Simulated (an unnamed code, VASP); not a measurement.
# One calculation of Te2W, two programs

```xyz
3
Lattice="3.4363 0.0000 0.0000 -1.7181 2.9759 0.0000 0.0000 0.0000 25.1800" Properties=species:S:1:pos:R:3 pbc="T T T"
Te    1.7181    0.9920    7.2364
Te    1.7181    0.9920   10.9015
W     0.0000    1.9839    9.0685
```

Alike in both runs: task single point; functional PBEsol; dispersion D4; k mesh 12 × 12 × 1; occupations gaussian, width 0.04 eV; no spin polarisation.

|  | VASP | unnamed code |
| --- | --- | --- |
| version | VASP 6.6.1 | unnamed code |
| potentials or method | VASP PAW PBE potentials, release 64 (Te, W_sv), cutoff 400 eV | scalar-relativistic, plane waves, PAW |
| valence electrons in the cell | 26 | 46 |

|  | VASP | unnamed code | unnamed code less VASP |
| --- | --- | --- | --- |
| gap on the k mesh at the Fermi level (eV) | 1.30 | 1.29 | -0.004 |
| least direct gap on the mesh (eV) | 1.41 | 1.42 | +0.006 |
| rms of the force components (eV/Å) | 0.011 | 0.009 | -0.0013 |

VASP's potentials were made for PBE, not for PBEsol, and the unnamed code warns of the same on its side. VASP's potentials hold 26 valence electrons a cell and the unnamed code's 46, so a difference there can come from the potentials and not from the codes. The unnamed code's warnings: xc potential rough in thin density.

Neither program's run includes spin-orbit coupling.

Cost of the runs:

|  | VASP | unnamed code |
| --- | --- | --- |
| wall time | not given | 8.7 s |
| run on | 1 core | 2 threads |
| processor | Intel Xeon Platinum 8375C (Ice Lake) | Arm Neoverse V2 |
| launch command | `mpirun -np 1 vasp_std > vasp.out` | `dft run input.yaml --threads 2 --pin off --max-ram 5120MiB --backend cpu --events-out ev --progress --plain --runs-dir out` |

Each run was timed once on a host shared with other jobs, which can slow it. A run may also have computed things that aren't shown. The unnamed code was a development build.
